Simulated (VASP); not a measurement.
Crystal: Li2Cd.

```
Li Cd
1.0
     0.00000    3.90998    3.90998
     3.90998    0.00000    3.90998
     3.90998    3.90998    0.00000
Li Cd
4 2
Direct
  0.62500 0.62500 0.62500
  0.12500 0.62500 0.62500
  0.62500 0.62500 0.12500
  0.62500 0.12500 0.62500
  0.00000 0.00000 0.00000
  0.25000 0.25000 0.25000
```

The cell was generated, and may not be a known phase.

| Property | Result |
| --- | --- |
| Program | VASP 6.6.1 |
| Task | relaxation of cell and atoms |
| Functional | PBE |
| Potentials or basis | VASP PAW PBE potentials, release 64 (Li_sv, Cd) |
| Cutoff | 600 eV |
| k mesh | 8 × 8 × 8 |
| Occupations | gaussian, width 0.1 eV |
| Spin | no spin polarisation |

At the start: pressure -2.0 GPa; volume 19.93 Å³/atom.

**Question.** Where does the relaxation end?

**Answer.** Over 4 steps the energy falls by 14.2 meV/atom and the volume is 17.84 Å³/atom (-10.5 %); space group Fd-3m (No. 227, to 0.1 Å) before and after.

Step by step:
```tsv
step	energy change (eV)	largest force (eV/Å)	pressure (GPa)	volume (Å³)
1	0.0000	0.0000	-1.99	119.55
2	-0.0460	0.0000	-1.45	115.32
3	-0.0831	0.0000	-0.38	109.07
4	-0.0854	0.0000	0.03	107.03
```

Final structure:
```
Li Cd
1.0
     0.00000    3.76843    3.76843
     3.76843    0.00000    3.76843
     3.76843    3.76843    0.00000
Li Cd
4 2
Direct
  0.62500 0.62500 0.62500
  0.12500 0.62500 0.62500
  0.62500 0.62500 0.12500
  0.62500 0.12500 0.62500
  0.00000 0.00000 0.00000
  0.25000 0.25000 0.25000
```

Caveat: the cutoff is under 1.25 times the usual one of these potentials, so pressure, stress and relaxed cells hold a basis-set (Pulay) error.

Timing: the PBE cell relaxation behind this (6 atoms in its input) took 28 min of wall time on one MPI rank of Intel Xeon Platinum 8259CL (Skylake/Cascade Lake). The command was `mpirun -np 1 vasp_std > vasp.out`. The host was shared, so the time is rough.
